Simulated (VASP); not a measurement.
# Bi (I4/mmm) in VASP: single point with LDA

Aim: the single point of Bi with LDA.

Program: VASP 6.6.1. These are calculated values, not measurements. Logs are shortened: lines on timing, memory, paths and dates and some standing lists are left out, and cuts for length are marked.

## 1. The cell of the first run

It takes space group I4/mmm (No. 139, tetragonal). The conventional cell has a = 5.074 Å, b = 5.074 Å, c = 9.451 Å, α = 90.00°, β = 90.00°, γ = 90.00°. Within 4.6 Å of Bi (site symmetry -4m2) lie 8 Bi at 3.47 to 3.59 Å. Bi (site symmetry 4/mmm) has 8 Bi at 3.47 Å within 4.6 Å.

## 2. Single point, LDA

INCAR

```
  PREC = Accurate
  ENCUT = 500
  EDIFF = 1E-6
  ISMEAR = -1
  SIGMA = 0.1
  LREAL = F
  LASPH = T
  NELM = 120
  ALGO = Normal
  ISIF = 2
  LWAVE = F
  LCHARG = F
  NBANDS = 30
  GGA_COMPAT = F
```

KPOINTS

```
Automatic mesh
0
Gamma
  7 7 7
```

POSCAR

```
Bi
1.0
   -2.5368110000      2.5368110000      4.7253280000
    2.5368110000     -2.5368110000      4.7253280000
    2.5368110000      2.5368110000     -4.7253280000
Bi
3
Direct
    0.7500000000      0.2500000000      0.5000000000
    0.2500000000      0.7500000000      0.5000000000
    0.5000000000      0.5000000000      0.0000000000
```

Potentials or basis: VASP PAW LDA potentials, release 64 (Bi_d).

The run is started by

```sh
$ cat potpaw_LDA.64/Bi_d/POTCAR > POTCAR
$ mpirun -np 1 vasp_std > vasp.out
```

OUTCAR:

```text
PREC = Accurate
   ENCUT = 500
   EDIFF = 1E-6
   ISMEAR = -1
   LREAL = F
   LASPH = T
   NELM = 120
   ISIF = 2

 ion  position               nearest neighbor table
   1  0.750  0.250  0.500-   3 3.47   3 3.47   3 3.47   3 3.47   2 3.59   2 3.59   2 3.59   2 3.59

   2  0.250  0.750  0.500-   3 3.47   3 3.47   3 3.47   3 3.47   1 3.59   1 3.59   1 3.59   1 3.59

   3  0.500  0.500  0.000-   2 3.47   1 3.47   1 3.47   2 3.47   1 3.47   2 3.47   2 3.47   1 3.47

  LATTYP: Found a body centered tetragonal cell.
 ALAT       =     5.0736220000
 C/A-ratio  =     1.8627040012

  Lattice vectors:

 A1 = (  -2.5368110000,   2.5368110000,   4.7253280000)
 A2 = (   2.5368110000,  -2.5368110000,   4.7253280000)
 A3 = (   2.5368110000,   2.5368110000,  -4.7253280000)

Analysis of symmetry for initial positions (statically):
=====================================================================
 Subroutine PRICEL returns:
 Original cell was already a primitive cell.

 Routine SETGRP: Setting up the symmetry group for a
 body centered tetragonal supercell.

 Subroutine GETGRP returns: Found 16 space group operations
 (whereof 16 operations were pure point group operations)
 out of a pool of 16 trial point group operations.

The static configuration has the point symmetry D_4h.

Analysis of symmetry for dynamics (positions and initial velocities):
=====================================================================
 Subroutine PRICEL returns:
 Original cell was already a primitive cell.

 Routine SETGRP: Setting up the symmetry group for a
 body centered tetragonal supercell.

 Subroutine GETGRP returns: Found 16 space group operations
 (whereof 16 operations were pure point group operations)
 out of a pool of 16 trial point group operations.

The dynamic configuration has the point symmetry D_4h.

 Subroutine INISYM returns: Found 16 space group operations
 (whereof 16 operations are pure point group operations),
 and found     1 'primitive' translations

----------------------------------------------------------------------------------------

                                     Primitive cell

  volume of cell :     121.6377

  direct lattice vectors                    reciprocal lattice vectors
    -2.536811000  2.536811000  4.725328000     0.000000000  0.197097852  0.105812761
     2.536811000 -2.536811000  4.725328000     0.197097852  0.000000000  0.105812761
     2.536811000  2.536811000 -4.725328000     0.197097852  0.197097852  0.000000000

  length of vectors
     5.932920428  5.932920428  5.932920428     0.223704948  0.223704948  0.278738456

  position of ions in fractional coordinates (direct lattice)
     0.750000000  0.250000000  0.500000000
     0.250000000  0.750000000  0.500000000
     0.500000000  0.500000000  0.000000000

  ion indices of the primitive-cell ions
   primitive index   ion index
                 1           1
                 2           2
                 3           3

----------------------------------------------------------------------------------------

 KPOINTS: Automatic mesh

Automatic generation of k-mesh.
 Grid dimensions read from file:
 generate k-points for:    7    7    7

 Generating k-lattice:

  Cartesian coordinates                     Fractional coordinates (reciprocal lattice)
     0.000000000  0.028156836  0.015116109     0.142857143  0.000000000  0.000000000
     0.028156836  0.000000000  0.015116109     0.000000000  0.142857143  0.000000000
     0.028156836  0.028156836  0.000000000     0.000000000  0.000000000  0.142857143

  Length of vectors
     0.031957850  0.031957850  0.039819779

  Shift w.r.t. Gamma in fractional coordinates (k-lattice)
     0.000000000  0.000000000  0.000000000

 Subroutine IBZKPT returns following result:
 ===========================================

 Found     40 irreducible k-points:

 Following reciprocal coordinates:
            Coordinates               Weight
  0.000000  0.000000  0.000000      1.000000
  0.142857  0.000000 -0.000000      8.000000
  0.285714  0.000000  0.000000      8.000000
  0.428571  0.000000  0.000000      8.000000
  0.142857  0.142857 -0.000000      8.000000
  0.285714  0.142857 -0.000000     16.000000
[... 16 lines left out ...]
 -0.142857  0.285714  0.142857      8.000000
 -0.428571  0.428571  0.142857      8.000000
 [... further k-points ...]
   k-points           NKPTS =     40   k-points in BZ     NKDIM =     40   number of bands    NBANDS=     30
   number of dos      NEDOS =    301   number of ions     NIONS =      3
   total plane-waves  NPLWV = 110592
   dimension x,y,z NGX =    48 NGY =   48 NGZ =   48
   dimension x,y,z NGXF=    96 NGYF=   96 NGZF=   96
   ions per type =               3
   NGX,Y,Z   is equivalent  to a cutoff of  13.45, 13.45, 13.45 a.u.
   NGXF,Y,Z  is equivalent  to a cutoff of  26.90, 26.90, 26.90 a.u.
 SYSTEM =  unknown system
   PREC   = accura    normal or accurate (medium, high low for compatibility)
   ISTART =      0    job   : 0-new  1-cont  2-samecut
   ICHARG =      2    charge: 1-file 2-atom 10-const
   ISPIN  =      1    spin polarized calculation?
   LNONCOLLINEAR =      F non collinear calculations
   LSORBIT =      F    spin-orbit coupling
   LASPH  =      T    aspherical Exc in radial PAW
   ENCUT  =  500.0 eV  36.75 Ry    6.06 a.u.  10.82 10.82 10.82*2*pi/ulx,y,z
   NELM   =    120;   NELMIN=  2; NELMDL= -5     # of ELM steps
   EDIFF  = 0.1E-05   stopping-criterion for ELM
   LREAL  =      F    real-space projection
   EDIFFG = 0.1E-04   stopping-criterion for IOM
   NSW    =      0    number of steps for IOM
   IBRION =     -1    ionic relax: 0-MD 1-quasi-New 2-CG
   NFREE  =      0    steps in history (QN), initial steepest desc. (CG)
   ISIF   =      2    stress and relaxation
   ISYM   =      2    0-nonsym 1-usesym 2-fastsym
   POTIM  = 0.5000    time-step for ionic-motion
   TEBEG  =    0.0;   TEEND  =   0.0 temperature during run
   PSTRESS=    0.0 pullay stress
   NELECT =      45.0000    total number of electrons
   NUPDOWN=      -1.0000    fix difference up-down
   EMIN   =  10.00;   EMAX   =-10.00  energy-range for DOS
   EFERMI =   0.00;   METHOD = LEGACY
   ISMEAR =    -1;   SIGMA  =   0.10  broadening in eV -4-tet -1-fermi 0-gaus
   EFERMI_NEDOS =   21; number of points for ismear=-14 and -15
   IALGO  =     38    algorithm
   IMIX   =      4    mixing-type and parameters
     AMIX     =   0.40;   BMIX     =  1.00
     AMIX_MAG =   1.60;   BMIX_MAG =  1.00
  volume/ion in A,a.u.               =      40.55       273.62
  Fermi-wavevector in a.u.,A,eV,Ry     =   1.175230  2.220863 18.791905  1.381166
  Thomas-Fermi vector in A             =   2.311614
   LORBIT       =      0    0 simple, 1 ext, 2 COOP (PROOUT), +10 PAW based schemes
   GGA     = CA    functional components
   LHFCALC =     F    Hartree Fock is set to
   AEXX    =    0.0000 exact exchange contribution
   IVDW    =     0    specifies the selected vdW correction
   LEPSILON=     F    determine dielectric tensor
   LRPA    =     F    only Hartree local field effects (RPA)
 non-spin polarized calculation
  energy-cutoff  :      500.00
  volume of cell :      121.64
 maximum number of plane-waves:      3105
 NGX is ok and might be reduce to    48
   NGX = 21   NGY = 21   NGZ = 21

 number of electron      45.0000010 magnetization

 Free energy of the ion-electron system (eV)
  ---------------------------------------------------
  ext. energy  EPLUGINS =         0.00000000
  ---------------------------------------------------
  free energy    TOTEN  =       -12.84988424 eV

  energy without entropy =      -12.78147520  energy(sigma->0) =      -12.81567972

 E-fermi :   4.7390     XC(G=0):  -9.1274

 val. band max:        4.6900635720   @ k =  -0.4286   0.1429   0.0000
 cond. band min:       4.7711433998   @ k =  -0.1429   0.2857   0.1429
 fundamental gap:      0.0810798279
 Fermi energy:         4.7389665771

 k-point     1 :       0.0000    0.0000    0.0000
  band No.  band energies     occupation
      1     -18.1402      2.00000
      2     -18.1402      2.00000
      3     -18.1316      2.00000
      4     -18.1017      2.00000
      5     -18.0945      2.00000
      6     -18.0266      2.00000
[... 22 lines left out ...]
     29      10.5565      0.00000
     30      11.1015      0.00000

 k-point     2 :       0.1429    0.0000   -0.0000
  band No.  band energies     occupation
      1     -18.1427      2.00000
      2     -18.1399      2.00000
      3     -18.1306      2.00000
      4     -18.0979      2.00000
      5     -18.0966      2.00000
      6     -18.0228      2.00000
[... 22 lines left out ...]
     29      11.3829      0.00000
     30      11.7321      0.00000

 k-point     3 :       0.2857    0.0000    0.0000
  band No.  band energies     occupation
      1     -18.1483      2.00000
      2     -18.1400      2.00000
      3     -18.1261      2.00000
      4     -18.1005      2.00000
      5     -18.0904      2.00000
      6     -18.0079      2.00000
[... 22 lines left out ...]
     29      11.2787      0.00000
     30      11.8423      0.00000

 k-point     4 :       0.4286    0.0000    0.0000
  band No.  band energies     occupation
      1     -18.1527      2.00000
      2     -18.1397      2.00000
      3     -18.1216      2.00000
      4     -18.1029      2.00000
      5     -18.0856      2.00000
      6     -17.9795      2.00000
[... 22 lines left out ...]
     29      10.9708      0.00000
     30      11.4431      0.00000

 k-point     5 :       0.1429    0.1429   -0.0000
  band No.  band energies     occupation
      1     -18.1460      2.00000
      2     -18.1419      2.00000
      3     -18.1297      2.00000
      4     -18.0988      2.00000
      5     -18.0939      2.00000
      6     -18.0209      2.00000
[... 22 lines left out ...]
     29      11.0182      0.00000
     30      11.2203      0.00000
[... 526 lines left out ...]
     29      11.8984      0.00000
     30      12.5333      0.00000

 k-point    22 :      -0.2857    0.2857    0.1429
  band No.  band energies     occupation
      1     -18.1475      2.00000
      2     -18.1308      2.00000
      3     -18.1276      2.00000
      4     -18.1032      2.00000
      5     -18.0874      2.00000
      6     -17.9882      2.00000
[... 22 lines left out ...]
     29      11.3584      0.00000
     30      11.7961      0.00000

 k-point    23 :      -0.1429    0.2857    0.1429
  band No.  band energies     occupation
      1     -18.1504      2.00000
      2     -18.1342      2.00000
      3     -18.1258      2.00000
      4     -18.1024      2.00000
      5     -18.0872      2.00000
      6     -17.9792      2.00000
[... 22 lines left out ...]
     29      11.7283      0.00000
     30      11.7351      0.00000

 k-point    24 :      -0.4286    0.4286    0.1429
  band No.  band energies     occupation
      1     -18.1445      2.00000
      2     -18.1334      2.00000
      3     -18.1263      2.00000
      4     -18.1056      2.00000
      5     -18.0856      2.00000
      6     -17.9995      2.00000
[... 22 lines left out ...]
     29      11.8423      0.00000
     30      12.4444      0.00000

 [... further k-points ...]

------------------------ aborting loop because EDIFF is reached ----------------------------------------

  FORCE on cell =-STRESS in cart. coord.  units (eV):
  Direction    XX          YY          ZZ          XY          YZ          ZX
  --------------------------------------------------------------------------------------
  -------------------------------------------------------------------------------------
  Total       -4.5421960     -4.5421960     -3.7210361      0.0000000      0.0000000      0.0000000
  in kB      -59.8285230    -59.8285230    -49.0124361      0.0000000      0.0000000      0.0000000
  external PRESSURE =     -56.2231607 kB  Pullay stress =       0.0000000 kB

 VOLUME and BASIS-vectors are now :
 -----------------------------------------------------------------------------
  energy-cutoff  :      500.00
  volume of cell :      121.64
      direct lattice vectors                 reciprocal lattice vectors
    -2.536811000  2.536811000  4.725328000     0.000000000  0.197097852  0.105812761
     2.536811000 -2.536811000  4.725328000     0.197097852  0.000000000  0.105812761
     2.536811000  2.536811000 -4.725328000     0.197097852  0.197097852  0.000000000

 POSITION                                       TOTAL-FORCE (eV/Angst)
 -----------------------------------------------------------------------------------
      0.00000      2.53681      2.36266        -0.000000      0.000000     -0.000000
      2.53681      0.00000      2.36266        -0.000000     -0.000000      0.000000
      0.00000      0.00000      4.72533         0.000000      0.000000      0.000000
 -----------------------------------------------------------------------------------
    total drift:                                0.000000     -0.000000      0.000000

  FREE ENERGIE OF THE ION-ELECTRON SYSTEM (eV)
  ---------------------------------------------------
  free  energy   TOTEN  =       -12.8498842445 eV

  energy  without entropy=      -12.7814752023  energy(sigma->0) =      -12.81567972
```

Wall time 3.4 min (1 thread of Intel Xeon 8259CL, shared host); peak memory 0.3 GiB.

Results:

```
Free energy : -12.8499 eV
Pressure    : -5.6 GPa
```

Caveat: spin-orbit coupling is left out, which moves the levels of the heavy elements.
